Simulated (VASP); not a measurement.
# WS2 in VASP: further runs

The runs below take WS2 through single point, with PBEsol.

Program: VASP 6.6.1. These are calculated values, not measurements. Logs are shortened: lines on timing, memory, paths and dates and some standing lists are left out, and cuts for length are marked.

### Step 1. The cell of the first run

The cell holds a slab with vacuum, 3 atoms: a = 3.232 Å, b = 3.232 Å, c = 30.345 Å, α = 90.00°, β = 90.00°, γ = 120.00°.

### Step 2. Single point, PBEsol

The input, INCAR:

```
SYSTEM = WS2
ALGO = Normal
DIPOL = 0.5 0.5 0.297
EDIFF = 1E-6
ENCUT = 400
GGA = PS
GGA_COMPAT = .False.
IDIPOL = 3
ISIF = 2
ISMEAR = -1
LASPH = .True.
LCHARG = .False.
LDIPOL = .True.
LREAL = .False.
LWAVE = .False.
NBANDS = 20
NELM = 120
NELMDL = -8
PREC = Accurate
SIGMA = 0.02
```

The input, KPOINTS:

```
k-points
0
Gamma
  6 6 1
  0 0 0
```

The input, POSCAR:

```
WS2
1.0
    3.2318841505      0.0000000000      0.0000000000
   -1.6159420752      2.7988937764      0.0000000000
    0.0000000000      0.0000000000     30.3448279144
W S
1 2
Direct
    0.0000000000      0.0000000000      0.2965909059
    0.3333333333      0.6666666667      0.3474124203
    0.6666666667      0.3333333333      0.2457693915
```

Potentials or basis: VASP PAW PBE potentials, release 64 (W_sv, S).

Command:

```bash
cat potpaw_PBE.64/W_sv/POTCAR potpaw_PBE.64/S/POTCAR > POTCAR
mpirun -np 1 vasp_std > vasp.out
```

OUTCAR:

```text
SYSTEM = WS2
   EDIFF = 1E-6
   ENCUT = 400
   GGA = PS
   ISIF = 2
   ISMEAR = -1
   LASPH = .True.
   LREAL = .False.
   NELM = 120
   NELMDL = -8
   PREC = Accurate

 ion  position               nearest neighbor table
   1  0.000  0.000  0.297-   3 2.42   2 2.42   3 2.42   2 2.42   3 2.42   2 2.42
   2  0.333  0.667  0.347-   1 2.42   1 2.42   1 2.42
   3  0.667  0.333  0.246-   1 2.42   1 2.42   1 2.42

  LATTYP: Found a hexagonal cell.
 ALAT       =     3.2318841505
 C/A-ratio  =     9.3892065747

  Lattice vectors:

 A1 = (   3.2318841505,   0.0000000000,   0.0000000000)
 A2 = (  -1.6159420752,   2.7988937764,   0.0000000000)
 A3 = (   0.0000000000,   0.0000000000,  30.3448279144)

Analysis of symmetry for initial positions (statically):
=====================================================================
 Subroutine PRICEL returns:
 Original cell was already a primitive cell.

 Routine SETGRP: Setting up the symmetry group for a
 hexagonal supercell.

 Subroutine GETGRP returns: Found 12 space group operations
 (whereof  6 operations were pure point group operations)
 out of a pool of 24 trial point group operations.

The static configuration has the point symmetry C_3v.
 The point group associated with its full space group is D_3d.

Analysis of symmetry for dynamics (positions and initial velocities):
=====================================================================
 Subroutine PRICEL returns:
 Original cell was already a primitive cell.

 Routine SETGRP: Setting up the symmetry group for a
 hexagonal supercell.

 Subroutine GETGRP returns: Found 12 space group operations
 (whereof  6 operations were pure point group operations)
 out of a pool of 24 trial point group operations.

The dynamic configuration has the point symmetry C_3v.
 The point group associated with its full space group is D_3d.

 Subroutine INISYM returns: Found 12 space group operations
 (whereof  6 operations are pure point group operations),
 and found     1 'primitive' translations

----------------------------------------------------------------------------------------

                                     Primitive cell

  volume of cell :     274.4902

  direct lattice vectors                    reciprocal lattice vectors
     3.231884150  0.000000000  0.000000000     0.309417032  0.178642006  0.000000000
    -1.615942075  2.798893776  0.000000000     0.000000000  0.357284013  0.000000000
     0.000000000  0.000000000 30.344827914     0.000000000  0.000000000  0.032954545

  length of vectors
     3.231884150  3.231884150 30.344827914     0.357284013  0.357284013  0.032954545

  position of ions in fractional coordinates (direct lattice)
     0.000000000  0.000000000  0.296590906
     0.333333333  0.666666667  0.347412420
     0.666666667  0.333333333  0.245769391

  ion indices of the primitive-cell ions
   primitive index   ion index
                 1           1
                 2           2
                 3           3

----------------------------------------------------------------------------------------

 KPOINTS: k-points

Automatic generation of k-mesh.
 Grid dimensions read from file:
 generate k-points for:    6    6    1

 Generating k-lattice:

  Cartesian coordinates                     Fractional coordinates (reciprocal lattice)
     0.051569505  0.029773668  0.000000000     0.166666667  0.000000000  0.000000000
     0.000000000  0.059547335  0.000000000     0.000000000  0.166666667  0.000000000
     0.000000000  0.000000000  0.032954545     0.000000000  0.000000000  1.000000000

  Length of vectors
     0.059547335  0.059547335  0.032954545

  Shift w.r.t. Gamma in fractional coordinates (k-lattice)
     0.000000000  0.000000000  0.000000000

 Subroutine IBZKPT returns following result:
 ===========================================

 Found      7 irreducible k-points:

 Following reciprocal coordinates:
            Coordinates               Weight
  0.000000  0.000000  0.000000      1.000000
  0.166667 -0.000000  0.000000      6.000000
  0.333333 -0.000000  0.000000      6.000000
  0.500000 -0.000000  0.000000      3.000000
  0.166667  0.166667  0.000000      6.000000
  0.333333  0.166667  0.000000     12.000000
  0.333333  0.333333  0.000000      2.000000
   k-points           NKPTS =      7   k-points in BZ     NKDIM =      7   number of bands    NBANDS=     20
   number of dos      NEDOS =    301   number of ions     NIONS =      3
   total plane-waves  NPLWV = 115200
   dimension x,y,z NGX =    24 NGY =   24 NGZ =  200
   dimension x,y,z NGXF=    48 NGYF=   48 NGZF=  400
   ions per type =               1   2
   NGX,Y,Z   is equivalent  to a cutoff of  12.35, 12.35, 10.96 a.u.
   NGXF,Y,Z  is equivalent  to a cutoff of  24.69, 24.69, 21.91 a.u.
 SYSTEM =  WS2
   PREC   = accura    normal or accurate (medium, high low for compatibility)
   ISTART =      0    job   : 0-new  1-cont  2-samecut
   ICHARG =      2    charge: 1-file 2-atom 10-const
   ISPIN  =      1    spin polarized calculation?
   LNONCOLLINEAR =      F non collinear calculations
   LSORBIT =      F    spin-orbit coupling
   LASPH  =      T    aspherical Exc in radial PAW
   ENCUT  =  400.0 eV  29.40 Ry    5.42 a.u.   5.27  5.27 49.48*2*pi/ulx,y,z
   NELM   =    120;   NELMIN=  2; NELMDL= -8     # of ELM steps
   EDIFF  = 0.1E-05   stopping-criterion for ELM
   LREAL  =      F    real-space projection
   EDIFFG = 0.1E-04   stopping-criterion for IOM
   NSW    =      0    number of steps for IOM
   IBRION =     -1    ionic relax: 0-MD 1-quasi-New 2-CG
   NFREE  =      0    steps in history (QN), initial steepest desc. (CG)
   ISIF   =      2    stress and relaxation
   ISYM   =      2    0-nonsym 1-usesym 2-fastsym
   POTIM  = 0.5000    time-step for ionic-motion
   TEBEG  =    0.0;   TEEND  =   0.0 temperature during run
   PSTRESS=    0.0 pullay stress
   NELECT =      26.0000    total number of electrons
   NUPDOWN=      -1.0000    fix difference up-down
   EMIN   =  10.00;   EMAX   =-10.00  energy-range for DOS
   EFERMI =   0.00;   METHOD = LEGACY
   ISMEAR =    -1;   SIGMA  =   0.02  broadening in eV -4-tet -1-fermi 0-gaus
   EFERMI_NEDOS =   21; number of points for ismear=-14 and -15
   IALGO  =     38    algorithm
   IMIX   =      4    mixing-type and parameters
     AMIX     =   0.40;   BMIX     =  1.00
     AMIX_MAG =   1.60;   BMIX_MAG =  1.00
  volume/ion in A,a.u.               =      91.50       617.45
  Fermi-wavevector in a.u.,A,eV,Ry     =   0.746260  1.410227  7.577144  0.556904
  Thomas-Fermi vector in A             =   1.842040
   LORBIT       =      0    0 simple, 1 ext, 2 COOP (PROOUT), +10 PAW based schemes
   GGA     = PS    functional components
   LHFCALC =     F    Hartree Fock is set to
   AEXX    =    0.0000 exact exchange contribution
   IVDW    =     0    specifies the selected vdW correction
   LEPSILON=     F    determine dielectric tensor
   LRPA    =     F    only Hartree local field effects (RPA)
 non-spin polarized calculation
  energy-cutoff  :      400.00
  volume of cell :      274.49
 maximum number of plane-waves:      5017
 NGX is ok and might be reduce to    24
   NGX = 11   NGY = 11   NGZ = 99

 dipolmoment           0.000000      0.000000     -0.000009 electrons x Angstroem

 number of electron      26.0000009 magnetization

 dipolmoment           0.000000      0.000000      0.000004 electrons x Angstroem

 Free energy of the ion-electron system (eV)
  ---------------------------------------------------
  ext. energy  EPLUGINS =         0.00000000
  ---------------------------------------------------
  free energy    TOTEN  =       -24.34713361 eV

  energy without entropy =      -24.34713360  energy(sigma->0) =      -24.34713360

 E-fermi :  -2.7089     XC(G=0):  -2.5247

 val. band max:       -3.0646084123   @ k =   0.3333   0.1667   0.0000
 cond. band min:      -2.3676188436   @ k =   0.1667   0.1667   0.0000
 fundamental gap:      0.6969895687
 Fermi energy:        -2.7088713324

 k-point     1 :       0.0000    0.0000    0.0000
  band No.  band energies     occupation
      1     -77.4140      2.00000
      2     -41.5812      2.00000
      3     -41.5812      2.00000
      4     -41.5181      2.00000
      5     -17.8892      2.00000
      6     -16.3057      2.00000
[... 12 lines left out ...]
     19       2.0491      0.00000
     20       2.4723      0.00000

 k-point     2 :       0.1667   -0.0000    0.0000
  band No.  band energies     occupation
      1     -77.4106      2.00000
      2     -41.6541      2.00000
      3     -41.5983      2.00000
      4     -41.5049      2.00000
      5     -17.4376      2.00000
      6     -16.2101      2.00000
[... 12 lines left out ...]
     19       2.6666      0.00000
     20       3.0238      0.00000

 k-point     3 :       0.3333   -0.0000    0.0000
  band No.  band energies     occupation
      1     -77.4038      2.00000
      2     -41.7972      2.00000
      3     -41.6324      2.00000
      4     -41.4784      2.00000
      5     -16.4469      2.00000
      6     -15.9029      2.00000
[... 12 lines left out ...]
     19       3.6032      0.00000
     20       3.9926      0.00000

 k-point     4 :       0.5000   -0.0000    0.0000
  band No.  band energies     occupation
      1     -77.4004      2.00000
      2     -41.8674      2.00000
      3     -41.6493      2.00000
      4     -41.4651      2.00000
      5     -16.1500      2.00000
      6     -15.3361      2.00000
[... 12 lines left out ...]
     19       3.2863      0.00000
     20       4.3184      0.00000

 k-point     5 :       0.1667    0.1667    0.0000
  band No.  band energies     occupation
      1     -77.4055      2.00000
      2     -41.7481      2.00000
      3     -41.6379      2.00000
      4     -41.4851      2.00000
      5     -16.6665      2.00000
      6     -16.0493      2.00000
[... 12 lines left out ...]
     19       3.7568      0.00000
     20       4.0822      0.00000

 k-point     6 :       0.3333    0.1667    0.0000
  band No.  band energies     occupation
      1     -77.4004      2.00000
      2     -41.8310      2.00000
      3     -41.6868      2.00000
      4     -41.4652      2.00000
      5     -15.9737      2.00000
      6     -15.5717      2.00000
[... 12 lines left out ...]
     19       3.9160      0.00000
     20       5.0701      0.00000

 k-point     7 :       0.3333    0.3333    0.0000
  band No.  band energies     occupation
      1     -77.3987      2.00000
      2     -41.7812      2.00000
      3     -41.7812      2.00000
      4     -41.4586      2.00000
      5     -15.5601      2.00000
      6     -15.5601      2.00000
[... 12 lines left out ...]
     19       5.7514      0.00000
     20       5.8116      0.00000

------------------------ aborting loop because EDIFF is reached ----------------------------------------

 vacuum level on the upper side and lower side of the slab       (xc-potential included)        -0.008        -0.008

  FORCE on cell =-STRESS in cart. coord.  units (eV):
  Direction    XX          YY          ZZ          XY          YZ          ZX
  --------------------------------------------------------------------------------------
  -------------------------------------------------------------------------------------
  Total       -1.4889176     -1.4889176     -0.0007686     -0.0000000      0.0000000     -0.0000000
  in kB       -8.6906922     -8.6906922     -0.0044865     -0.0000000      0.0000000     -0.0000000
  external PRESSURE =      -5.7952903 kB  Pullay stress =       0.0000000 kB

 VOLUME and BASIS-vectors are now :
 -----------------------------------------------------------------------------
  energy-cutoff  :      400.00
  volume of cell :      274.49
      direct lattice vectors                 reciprocal lattice vectors
     3.231884150  0.000000000  0.000000000     0.309417032  0.178642006  0.000000000
    -1.615942075  2.798893776  0.000000000     0.000000000  0.357284013  0.000000000
     0.000000000  0.000000000 30.344827914     0.000000000  0.000000000  0.032954545

 POSITION                                       TOTAL-FORCE (eV/Angst)
 -----------------------------------------------------------------------------------
      0.00000      0.00000      9.00000         0.000000     -0.000000      0.000000
     -0.00000      1.86593     10.54217         0.000000     -0.000000      0.008254
      1.61594      0.93296      7.45783        -0.000000      0.000000     -0.008254
 -----------------------------------------------------------------------------------
    total drift:                               -0.000000      0.000000      0.000208

  FREE ENERGIE OF THE ION-ELECTRON SYSTEM (eV)
  ---------------------------------------------------
  free  energy   TOTEN  =       -24.3471336087 eV

  energy  without entropy=      -24.3471335990  energy(sigma->0) =      -24.34713360

 vacuum level on the upper side and lower side of the slab         2.425         2.425
```

Wall time 68 s (1 thread of Intel Xeon (Emerald Rapids), shared host); peak memory 0.33 GiB.

What came out:

```yaml
Free_energy: -24.3471 eV
Largest_force: 0.008 eV/Å
Band_gap_on_the_k_mesh: zero (bands 13 and 14 overlap by 1.29 eV)
```

Forces on the atoms (eV/Å):
```
W    0.000  0.000  0.000
S    0.000  0.000  0.008
S    0.000  0.000 -0.008
```

Caveat: the k points lie up to 0.37 Å⁻¹ apart, too coarse for converged energies and pressures of a metal; the PAW data sets were made with another functional, which shifts forces and pressure a little; spin-orbit coupling is left out, which moves the levels of the heavy elements.

### Step 3. Single point, PBEsol

The input, INCAR:

```
PREC = Accurate ; ENCUT = 400
EDIFF = 1E-6 ; ISMEAR = 1
SIGMA = 0.5 ; LREAL = F
LASPH = T ; NELM = 120
ALGO = Normal ; ISIF = 2
LWAVE = F ; LCHARG = T
LDIPOL = T ; IDIPOL = 3
DIPOL = 0.5 0.5 0.297 ; GGA = PS
LELF = T ; LVHAR = T
LVACPOTAV = T ; NBANDS = 20
GGA_COMPAT = F ; NELMDL = -8
```

The input, KPOINTS:

```
Automatic mesh
0
Gamma
  6 6 1
```

POSCAR is that of step 2.

Potentials or basis: VASP PAW PBE potentials, release 64 (W_sv, S).

Command:

```bash
cat potpaw_PBE.64/W_sv/POTCAR potpaw_PBE.64/S/POTCAR > POTCAR
mpirun -np 1 vasp_std > vasp.out
```

Wall time 79 s (1 thread of Intel Xeon (Emerald Rapids), shared host); peak memory 0.33 GiB.

Results (log left out):

- Free energy: -24.3189 eV
- Largest force: 0.010 eV/Å
- Band gap on the k mesh: zero (bands 13 and 14 overlap by 1.29 eV)

Forces on the atoms (eV/Å):
```
W    0.000  0.000  0.000
S    0.000  0.000  0.010
S    0.000  0.000 -0.010
```

Levels at points of the mesh, in eV from the Fermi level:
```tsv
k point	band 11	band 12	band 13	band 14	band 15	band 16
(0.00, 0.00, 0.00)	-0.68	-0.68	-0.48	-0.43	-0.43	3.71
(0.50, 0.00, 0.00)	-2.98	-1.87	-1.84	1.65	2.39	4.10
```

Caveat: the k points lie up to 0.37 Å⁻¹ apart, too coarse for converged energies and pressures of a metal; the PAW data sets were made with another functional, which shifts forces and pressure a little; spin-orbit coupling is left out, which moves the levels of the heavy elements.

### Step 4. Single point, PBEsol

The input, INCAR:

```
PREC = Accurate ; ENCUT = 400
EDIFF = 1E-6 ; ISMEAR = 1
SIGMA = 0.001 ; LREAL = False
LASPH = True ; NELM = 120
ALGO = Normal ; ISIF = 2
LWAVE = False ; LCHARG = False
LDIPOL = True ; IDIPOL = 3
DIPOL = 0.5 0.5 0.297 ; GGA = PS
NBANDS = 20 ; GGA_COMPAT = False
NELMDL = -8
```

KPOINTS is that of step 3.

POSCAR is that of step 3.

Command:

```bash
cat potpaw_PBE.64/W_sv/POTCAR potpaw_PBE.64/S/POTCAR > POTCAR
mpirun -np 1 vasp_std > vasp.out
```

Wall time 65 s (1 thread of Intel Xeon (Emerald Rapids), shared host); peak memory 0.33 GiB.

The run converged. Its results:

* Free energy: -24.3471 eV
* Largest force: 0.008 eV/Å
* Band gap on the k mesh: zero (bands 13 and 14 overlap by 1.29 eV)

Forces in eV/Å, atoms in the order of the input:
```
W    0.000  0.000  0.000
S    0.000  0.000  0.008
S    0.000  0.000 -0.008
```

Levels at points of the mesh, in eV from the Fermi level:
| k point | band 11 | band 12 | band 13 | band 14 | band 15 | band 16 |
| --- | --- | --- | --- | --- | --- | --- |
| (0.00, 0.00, 0.00) | -0.36 | -0.36 | -0.16 | -0.12 | -0.12 | 4.03 |
| (0.50, 0.00, 0.00) | -2.66 | -1.55 | -1.52 | 1.97 | 2.71 | 4.42 |

Caveat: the k points lie up to 0.37 Å⁻¹ apart, too coarse for converged energies and pressures of a metal; the PAW data sets were made with another functional, which shifts forces and pressure a little; spin-orbit coupling is left out, which moves the levels of the heavy elements.

[end of part 1 of 2]

The gap in the log of VASP goes by the Fermi energy; the results here count the filled bands.